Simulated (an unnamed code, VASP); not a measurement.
Two plane-wave programs on ZnO

```xyz
4
Lattice="3.1871 0.0080 0.0080 -1.5867 2.7562 0.0029 0.0129 0.0129 5.1524" Properties=species:S:1:pos:R:3 pbc="T T T"
Zn    0.0110    1.8465    2.5823
Zn    1.5959    0.9240    0.0077
O     1.6008    0.9289    1.9576
O     0.0159    1.8514    4.5322
```

Change from the starting cell: equal xy, yz and zx engineering shears of +0.5 %, PAW files.

Alike in both runs: task relaxation of the atoms; functional LDA; k mesh 8 × 8 × 4; no spin polarisation.

|  | VASP | unnamed code |
| --- | --- | --- |
| version | VASP 6.6.1 | unnamed code |
| potentials or method | VASP PAW LDA potentials, release 64 (Zn, O) | PAW with the unnamed code's default frozen-core files, scalar-relativistic |
| plane-wave cutoff (eV) | 520 | 420 |
| occupations | gaussian, width 0.01 eV | fixed |
| valence electrons in the cell | 36 | 36 |

```csv
,VASP,unnamed code,unnamed code less VASP
"gap on the k mesh at the Fermi level, each at its own relaxed structure (eV)",0.80,0.79,-0.009
```

LDA's correlation is that of Perdew and Zunger in VASP and of Perdew and Wang (1992) in the unnamed code.

Run times:

|  | VASP | unnamed code |
| --- | --- | --- |
| wall time | not given | 34 s |
| run on | 1 core | 2 threads |
| processor | Intel Xeon 8259CL | Arm Neoverse N1 |
| launch command | `mpirun -np 1 vasp_std > vasp.out` | `dft run input.yaml --threads 2 --pin off --max-ram 6144MiB --backend cpu --events-out ev --progress --plain --runs-dir out` |

Each run was timed once on a host shared with other jobs, which can slow it. The unnamed code's time covers its whole relaxation, of 3 steps. The unnamed code was a development build. These times show the scale of the cost.
